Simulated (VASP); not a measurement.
# SnBr3 (I4/mmm) in VASP: single point with PBE

Aim: the single point of SnBr3 with PBE.

Program: VASP 6.6.1. These are calculated values, not measurements. Logs are shortened: lines on timing, memory, paths and dates and some standing lists are left out, and cuts for length are marked.

## (1) The cell of the first run

Symmetry: I4/mmm, No. 139, tetragonal system. The conventional cell has a = 6.156 Å, b = 6.156 Å, c = 7.026 Å, α = 90.00°, β = 90.00°, γ = 90.00°. Sn (site symmetry 4/mmm) has 6 Br at 3.08 to 3.51 Å within 4.1 Å. Within 4.1 Å of Br (site symmetry mmm) lie 2 Sn at 3.08 Å and 4 Br at 3.08 to 3.51 Å. Within 4.1 Å of Br (site symmetry 4/mmm) lie 4 Br at 3.08 Å and 2 Sn at 3.51 Å.

The cell was generated, and may not be a known phase.

## (2) Single point, PBE

The input, INCAR:

```
SYSTEM = SnBr3
ALGO     = Normal         ! electronic algorithm
EDIFF    = 1E-6           ! SCF threshold, eV
ENCUT    = 500            ! plane-wave cutoff, eV
GGA      = PE             ! functional
GGA_COMPAT= .False.      
ISIF     = 2              ! what is computed and relaxed
ISMEAR   = 0              ! smearing method
LASPH    = .True.         ! aspherical terms in the spheres
LCHARG   = .True.         ! write CHGCAR
LELF     = .True.         ! ELF
LREAL    = .False.        ! projectors in reciprocal space
LVHAR    = .True.       
LWAVE    = .False.        ! write WAVECAR
NBANDS   = 26             ! bands
NELM     = 120            ! most SCF steps
PREC     = Accurate       ! precision mode
SIGMA    = 0.2            ! smearing width, eV
```

The input, KPOINTS:

```
k-points
0
Gamma
  5 5 5
  0 0 0
```

The input, POSCAR:

```
SnBr3
1.0
   -3.0778194913      3.0778194913      3.5128797320
    3.0778194913     -3.0778194913      3.5128797320
    3.0778194913      3.0778194913     -3.5128797320
Sn Br
1 3
Direct
    0.5000000000      0.5000000000      0.0000000000
    0.5000000000      0.0000000000      0.5000000000
    0.0000000000      0.5000000000      0.5000000000
    0.0000000000      0.0000000000      0.0000000000
```

Potentials or basis: VASP PAW PBE potentials, release 64 (Sn_d, Br).

The run is started by

```sh
cat potpaw_PBE.64/Sn_d/POTCAR potpaw_PBE.64/Br/POTCAR > POTCAR
mpirun -np 1 vasp_std > vasp.out
```

OUTCAR:

```text
SYSTEM = SnBr3
   EDIFF = 1E-6
   ENCUT = 500
   GGA = PE
   ISIF = 2
   ISMEAR = 0
   LASPH = .True.
   LREAL = .False.
   NELM = 120
   PREC = Accurate

 ion  position               nearest neighbor table
   1  0.500  0.500  0.000-   2 3.08   3 3.08   2 3.08   3 3.08
   2  0.500  0.000  0.500-   1 3.08   1 3.08
   3  0.000  0.500  0.500-   1 3.08   1 3.08
   4  0.000  0.000  0.000-

  LATTYP: Found a body centered tetragonal cell.
 ALAT       =     6.1556389826
 C/A-ratio  =     1.1413533971

  Lattice vectors:

 A1 = (  -3.0778194913,   3.0778194913,   3.5128797320)
 A2 = (   3.0778194913,  -3.0778194913,   3.5128797320)
 A3 = (   3.0778194913,   3.0778194913,  -3.5128797320)

Analysis of symmetry for initial positions (statically):
=====================================================================
 Subroutine PRICEL returns:
 Original cell was already a primitive cell.

 Routine SETGRP: Setting up the symmetry group for a
 body centered tetragonal supercell.

 Subroutine GETGRP returns: Found 16 space group operations
 (whereof 16 operations were pure point group operations)
 out of a pool of 16 trial point group operations.

The static configuration has the point symmetry D_4h.

Analysis of symmetry for dynamics (positions and initial velocities):
=====================================================================
 Subroutine PRICEL returns:
 Original cell was already a primitive cell.

 Routine SETGRP: Setting up the symmetry group for a
 body centered tetragonal supercell.

 Subroutine GETGRP returns: Found 16 space group operations
 (whereof 16 operations were pure point group operations)
 out of a pool of 16 trial point group operations.

The dynamic configuration has the point symmetry D_4h.

 Subroutine INISYM returns: Found 16 space group operations
 (whereof 16 operations are pure point group operations),
 and found     1 'primitive' translations

----------------------------------------------------------------------------------------

                                     Primitive cell

  volume of cell :     133.1097

  direct lattice vectors                    reciprocal lattice vectors
    -3.077819491  3.077819491  3.512879732     0.000000000  0.162452672  0.142333367
     3.077819491 -3.077819491  3.512879732     0.162452672  0.000000000  0.142333367
     3.077819491  3.077819491 -3.512879732     0.162452672  0.162452672  0.000000000

  length of vectors
     5.593413059  5.593413059  5.593413059     0.215985319  0.215985319  0.229742772

  position of ions in fractional coordinates (direct lattice)
     0.500000000  0.500000000  0.000000000
     0.500000000  0.000000000  0.500000000
     0.000000000  0.500000000  0.500000000
     0.000000000  0.000000000  0.000000000

  ion indices of the primitive-cell ions
   primitive index   ion index
                 1           1
                 2           2
                 3           3
                 4           4

----------------------------------------------------------------------------------------

 KPOINTS: k-points

Automatic generation of k-mesh.
 Grid dimensions read from file:
 generate k-points for:    5    5    5

 Generating k-lattice:

  Cartesian coordinates                     Fractional coordinates (reciprocal lattice)
     0.000000000  0.032490534  0.028466673     0.200000000  0.000000000  0.000000000
     0.032490534  0.000000000  0.028466673     0.000000000  0.200000000  0.000000000
     0.032490534  0.032490534  0.000000000     0.000000000  0.000000000  0.200000000

  Length of vectors
     0.043197064  0.043197064  0.045948554

  Shift w.r.t. Gamma in fractional coordinates (k-lattice)
     0.000000000  0.000000000  0.000000000

 Subroutine IBZKPT returns following result:
 ===========================================

 Found     18 irreducible k-points:

 Following reciprocal coordinates:
            Coordinates               Weight
  0.000000  0.000000  0.000000      1.000000
  0.200000  0.000000  0.000000      8.000000
  0.400000  0.000000 -0.000000      8.000000
  0.200000  0.200000  0.000000      8.000000
  0.400000  0.200000 -0.000000     16.000000
 -0.400000  0.200000  0.000000     16.000000
[... 10 lines left out ...]
 -0.400000  0.400000  0.400000      4.000000
 -0.400000 -0.400000  0.400000      2.000000
   k-points           NKPTS =     18   k-points in BZ     NKDIM =     18   number of bands    NBANDS=     26
   number of dos      NEDOS =    301   number of ions     NIONS =      4
   total plane-waves  NPLWV =  74088
   dimension x,y,z NGX =    42 NGY =   42 NGZ =   42
   dimension x,y,z NGXF=    84 NGYF=   84 NGZF=   84
   ions per type =               1   3
   NGX,Y,Z   is equivalent  to a cutoff of  12.48, 12.48, 12.48 a.u.
   NGXF,Y,Z  is equivalent  to a cutoff of  24.97, 24.97, 24.97 a.u.
 SYSTEM =  SnBr3
   PREC   = accura    normal or accurate (medium, high low for compatibility)
   ISTART =      0    job   : 0-new  1-cont  2-samecut
   ICHARG =      2    charge: 1-file 2-atom 10-const
   ISPIN  =      1    spin polarized calculation?
   LNONCOLLINEAR =      F non collinear calculations
   LSORBIT =      F    spin-orbit coupling
   LASPH  =      T    aspherical Exc in radial PAW
   ENCUT  =  500.0 eV  36.75 Ry    6.06 a.u.  10.20 10.20 10.20*2*pi/ulx,y,z
   NELM   =    120;   NELMIN=  2; NELMDL= -5     # of ELM steps
   EDIFF  = 0.1E-05   stopping-criterion for ELM
   LREAL  =      F    real-space projection
   EDIFFG = 0.1E-04   stopping-criterion for IOM
   NSW    =      0    number of steps for IOM
   IBRION =     -1    ionic relax: 0-MD 1-quasi-New 2-CG
   NFREE  =      0    steps in history (QN), initial steepest desc. (CG)
   ISIF   =      2    stress and relaxation
   ISYM   =      2    0-nonsym 1-usesym 2-fastsym
   POTIM  = 0.5000    time-step for ionic-motion
   TEBEG  =    0.0;   TEEND  =   0.0 temperature during run
   PSTRESS=    0.0 pullay stress
   NELECT =      35.0000    total number of electrons
   NUPDOWN=      -1.0000    fix difference up-down
   EMIN   =  10.00;   EMAX   =-10.00  energy-range for DOS
   EFERMI =   0.00;   METHOD = LEGACY
   ISMEAR =     0;   SIGMA  =   0.20  broadening in eV -4-tet -1-fermi 0-gaus
   EFERMI_NEDOS =   21; number of points for ismear=-14 and -15
   IALGO  =     38    algorithm
   IMIX   =      4    mixing-type and parameters
     AMIX     =   0.40;   BMIX     =  1.00
     AMIX_MAG =   1.60;   BMIX_MAG =  1.00
  volume/ion in A,a.u.               =      33.28       224.57
  Fermi-wavevector in a.u.,A,eV,Ry     =   1.048804  1.981952 14.966270  1.099990
  Thomas-Fermi vector in A             =   2.183741
   LORBIT       =      0    0 simple, 1 ext, 2 COOP (PROOUT), +10 PAW based schemes
   GGA     = PE    functional components
   LHFCALC =     F    Hartree Fock is set to
   AEXX    =    0.0000 exact exchange contribution
   IVDW    =     0    specifies the selected vdW correction
   LEPSILON=     F    determine dielectric tensor
   LRPA    =     F    only Hartree local field effects (RPA)
 non-spin polarized calculation
 Gauss-broadening in eV      SIGMA  =   0.20
  energy-cutoff  :      500.00
  volume of cell :      133.11
 maximum number of plane-waves:      3387
 NGX is ok and might be reduce to    42

 number of electron      34.9999991 magnetization

 Free energy of the ion-electron system (eV)
  ---------------------------------------------------
  ext. energy  EPLUGINS =         0.00000000
  ---------------------------------------------------
  free energy    TOTEN  =        -9.65245934 eV

  energy without entropy =       -9.60762257  energy(sigma->0) =       -9.63004096

 E-fermi :   2.1301     XC(G=0):  -8.3036

 val. band max:        2.0366161875   @ k =  -0.4000  -0.4000   0.2000
 cond. band min:       2.5474053749   @ k =   0.0000   0.0000   0.0000
 fundamental gap:      0.5107891874
 Fermi energy:         2.1301465361

 k-point     1 :       0.0000    0.0000    0.0000
  band No.  band energies     occupation
      1     -20.2324      2.00000
      2     -20.2167      2.00000
      3     -20.2167      2.00000
      4     -20.1716      2.00000
      5     -20.1665      2.00000
      6     -13.0730      2.00000
[... 18 lines left out ...]
     25       7.8990      0.00000
     26      10.5583      0.00000

 k-point     2 :       0.2000    0.0000    0.0000
  band No.  band energies     occupation
      1     -20.2323      2.00000
      2     -20.2167      2.00000
      3     -20.2166      2.00000
      4     -20.1711      2.00000
      5     -20.1665      2.00000
      6     -12.9835      2.00000
[... 18 lines left out ...]
     25       8.8442      0.00000
     26      11.0041      0.00000

 k-point     3 :       0.4000    0.0000   -0.0000
  band No.  band energies     occupation
      1     -20.2320      2.00000
      2     -20.2166      2.00000
      3     -20.2165      2.00000
      4     -20.1705      2.00000
      5     -20.1665      2.00000
      6     -12.7744      2.00000
[... 18 lines left out ...]
     25      10.4340      0.00000
     26      10.7247      0.00000

 k-point     4 :       0.2000    0.2000    0.0000
  band No.  band energies     occupation
      1     -20.2321      2.00000
      2     -20.2166      2.00000
      3     -20.2166      2.00000
      4     -20.1708      2.00000
      5     -20.1665      2.00000
      6     -12.8526      2.00000
[... 18 lines left out ...]
     25      10.3938      0.00000
     26      11.4177      0.00000
[... 322 lines left out ...]
      1     -20.2324      2.00000
      2     -20.2166      2.00000
      3     -20.2166      2.00000
      4     -20.1717      2.00000
      5     -20.1664      2.00000
      6     -12.9738      2.00000
[... 18 lines left out ...]
     25       9.7822      0.00000
     26      11.3089      0.00000

 k-point    17 :      -0.4000    0.4000    0.4000
  band No.  band energies     occupation
      1     -20.2327      2.00000
      2     -20.2164      2.00000
      3     -20.2164      2.00000
      4     -20.1715      2.00000
      5     -20.1663      2.00000
      6     -12.7349      2.00000
[... 18 lines left out ...]
     25      10.1609      0.00000
     26      10.6388      0.00000

 k-point    18 :      -0.4000   -0.4000    0.4000
  band No.  band energies     occupation
      1     -20.2328      2.00000
      2     -20.2164      2.00000
      3     -20.2164      2.00000
      4     -20.1720      2.00000
      5     -20.1663      2.00000
      6     -12.8111      2.00000
[... 18 lines left out ...]
     25      10.7873      0.00000
     26      10.9302      0.00000

------------------------ aborting loop because EDIFF is reached ----------------------------------------

  FORCE on cell =-STRESS in cart. coord.  units (eV):
  Direction    XX          YY          ZZ          XY          YZ          ZX
  --------------------------------------------------------------------------------------
  -------------------------------------------------------------------------------------
  Total       -0.1687524     -0.1687524     -0.4207960      0.0000000      0.0000000      0.0000000
  in kB       -2.0311917     -2.0311917     -5.0649208      0.0000000      0.0000000      0.0000000
  external PRESSURE =      -3.0424347 kB  Pullay stress =       0.0000000 kB

 VOLUME and BASIS-vectors are now :
 -----------------------------------------------------------------------------
  energy-cutoff  :      500.00
  volume of cell :      133.11
      direct lattice vectors                 reciprocal lattice vectors
    -3.077819491  3.077819491  3.512879732     0.000000000  0.162452672  0.142333367
     3.077819491 -3.077819491  3.512879732     0.162452672  0.000000000  0.142333367
     3.077819491  3.077819491 -3.512879732     0.162452672  0.162452672  0.000000000

 POSITION                                       TOTAL-FORCE (eV/Angst)
 -----------------------------------------------------------------------------------
      0.00000      0.00000      3.51288        -0.000000     -0.000000     -0.000000
      0.00000      3.07782      0.00000         0.000000     -0.000000      0.000000
      3.07782      0.00000      0.00000        -0.000000      0.000000      0.000000
      0.00000      0.00000      0.00000        -0.000000     -0.000000      0.000000
 -----------------------------------------------------------------------------------
    total drift:                               -0.000000     -0.000000      0.000000

  FREE ENERGIE OF THE ION-ELECTRON SYSTEM (eV)
  ---------------------------------------------------
  free  energy   TOTEN  =        -9.6524593404 eV

  energy  without entropy=       -9.6076225749  energy(sigma->0) =       -9.63004096
```

It used 82 s of CPU time on 1 thread of Intel(R) Xeon(R) Processor (Emerald Rapids), with other jobs on the host.

Results:

```
Free energy            : -9.6525 eV
Pressure               : -0.3 GPa
Band gap on the k mesh : zero (an odd number of electrons rules out a gap without spin polarisation)
```

Levels at points of the mesh, in eV from the Fermi level:
```tsv
k point	band 14	band 15	band 16	band 17	band 18	band 19	band 20	band 21
(0.00, 0.00, 0.00)	-3.07	-2.91	-0.97	0.42	0.42	2.62	4.23	4.23
```

Caveat: spin-orbit coupling is left out, which moves the levels of the heavy elements; an odd number of electrons without spin polarisation forces a metal; a magnetic or distorted state may lie lower.

The gap in the log of VASP goes by the Fermi energy; the results here count the filled bands.